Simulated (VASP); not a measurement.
Set up this calculation in VASP 6.6.1, as the native input.

```
Task                   : single point
Functional             : LDA
Potentials or basis    : VASP PAW LDA potentials, release 64 (Hf_pv, H)
Cutoff                 : 520 eV
k mesh                 : 22 × 22 × 22
Occupations            : gaussian, width 0.15 eV
Spin                   : no spin polarisation
Dipole correction      : no
Further INCAR settings : ALGO = Normal; EDIFF = 1e-06; NBANDS = 13
```

The structure of HfH2 lies in POSCAR:

```
HfH2
1.0
   -1.5933767088      1.5933767088      2.5972773361
    1.5933767088     -1.5933767088      2.5972773361
    1.5933767088      1.5933767088     -2.5972773361
Hf H
1 2
Direct
    0.0000000000      0.0000000000      0.0000000000
    0.7500000000      0.2500000000      0.5000000000
    0.2500000000      0.7500000000      0.5000000000
```

This cell differs from its parent crystal: ratio of the length along z to the lengths across it x 1.3, volume and fractional coordinates fixed.

The input as run:

INCAR

```
ALGO = Normal ; EDIFF = 1E-6
ENCUT = 520 ; GGA = CA
ISIF = 2 ; ISMEAR = 0
LASPH = True ; LCHARG = False
LREAL = False ; LWAVE = False
NBANDS = 13 ; NELM = 100
PREC = Accurate ; SIGMA = 0.15
```

KPOINTS

```
k-points
0
Gamma
  22 22 22
```

Potentials or basis: VASP PAW LDA potentials, release 64 (Hf_pv, H).

Command:

```console
$ cat potpaw_LDA.64/Hf_pv/POTCAR potpaw_LDA.64/H/POTCAR > POTCAR
$ mpirun -np 1 vasp_std > vasp.out
```

Results of the run:

- Pressure: -8.3 GPa
- Band gap on the k mesh: zero (bands 6 and 7 overlap by 0.90 eV)

Caveat: the cell stands under tension; spin-orbit coupling is left out, which moves the levels of the heavy elements.

Run time: 120 s on 1 thread of Intel(R) Xeon(R) 6975P-C (Granite Rapids), on a shared host, peak memory 0.39 GiB.
